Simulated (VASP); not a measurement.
Input of a VASP 6.6.1 run:

File INCAR:

```
SYSTEM = Tl2Zn
ALGO     = Normal         ! electronic algorithm
EDIFF    = 1E-7           ! SCF threshold, eV
EDIFFG   = -0.08          ! ionic threshold
ENCUT    = 500            ! plane-wave cutoff, eV
GGA      = PE             ! functional
GGA_COMPAT= .False.      
IBRION   = 2              ! ionic algorithm
ISIF     = 3              ! what is computed and relaxed
ISMEAR   = 0              ! smearing method
LASPH    = .True.         ! aspherical terms in the spheres
LCHARG   = .False.        ! write CHGCAR
LREAL    = .False.        ! projectors in reciprocal space
LWAVE    = .False.        ! write WAVECAR
NELM     = 120            ! most SCF steps
NELMIN   = 4            
NSW      = 36             ! ionic steps
PREC     = Accurate       ! precision mode
SIGMA    = 0.2            ! smearing width, eV
```

Contents of KPOINTS:

```
k-points
0
Gamma
  5 5 5
  0 0 0
```

File POSCAR:

```
Tl2Zn
1.0
    0.0000000000      3.5182972100      3.5182972100
    3.5182972100      0.0000000000      3.5182972100
    3.5182972100      3.5182972100      0.0000000000
Zn Tl
1 2
Direct
    0.5000000000      0.5000000000      0.5000000000
    0.2500000000      0.2500000000      0.2500000000
    0.7500000000      0.7500000000      0.7500000000
```

Potentials or basis: VASP PAW PBE potentials, release 64 (Zn, Tl_d).

Run with:

```console
$ cat potpaw_PBE.64/Zn/POTCAR potpaw_PBE.64/Tl_d/POTCAR > POTCAR
$ mpirun -np 1 vasp_std > vasp.out
```

**Question.** Predict the band gap on the k mesh.

**Answer.** Zero (bands 19 and 20 overlap by 2.63 eV).

Final structure:
```
Zn Tl
1.0
     0.00000    3.51830    3.51830
     3.51830    0.00000    3.51830
     3.51830    3.51830    0.00000
Zn Tl
1 2
Direct
  0.50000 0.50000 0.50000
  0.25000 0.25000 0.25000
  0.75000 0.75000 0.75000
```

Caveat: the relaxation stopped at its first step, so nothing moved; spin-orbit coupling is left out, which moves the levels of the heavy elements.

The PBE cell relaxation behind this (3 atoms in its input) took 20 s of wall time on one MPI rank of Intel Xeon (Emerald Rapids). The host was shared with other jobs.
